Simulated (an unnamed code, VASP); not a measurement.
**Two plane-wave programs on AlAs**

```
Al As
1.0
     4.03816    0.00000    0.00000
    -2.01908    3.49715    0.00000
     0.00000    0.00000   18.41728
Al As
2 2
Direct
  0.33333 0.66667 0.26924
  0.00000 0.22222 0.48798
  0.66667 0.33333 0.24434
  0.33333 0.88889 0.46308
```

Alike in both runs: task single point; functional PBE; dispersion D3(BJ); k mesh 9 × 9 × 1; occupations gaussian, width 0.05 eV; no spin polarisation.

```csv
,VASP,unnamed code
version,VASP 6.6.1,unnamed code
potentials or method,"VASP PAW PBE potentials, release 64 (Al, As), cutoff 400 eV","scalar-relativistic, plane waves, PAW"
valence electrons in the cell,16,36
```

The unnamed code gave:

- gap on the k mesh at the Fermi level (eV): 0.88
- least direct gap on the mesh (eV): 1.10
- rms of the force components (eV/Å): 0.098

Problem. What did VASP give for the same quantities?

Solution. gap on the k mesh at the Fermi level (eV): 0.88; least direct gap on the mesh (eV): 1.09; rms of the force components (eV/Å): 0.101.

VASP's potentials hold 16 valence electrons a cell and the unnamed code's 36, so a difference there can come from the potentials and not from the codes.

Run times:

- unnamed code: 30 s of wall time on 1 thread of an Arm Neoverse V2, started by `dft run input.yaml --threads 1 --pin off --max-ram 3072MiB --backend cpu --events-out ev --progress --plain --runs-dir out`.

Each run was timed once on a host shared with other jobs, which can slow it. A run may also have computed things that aren't shown. The unnamed code was a development build.
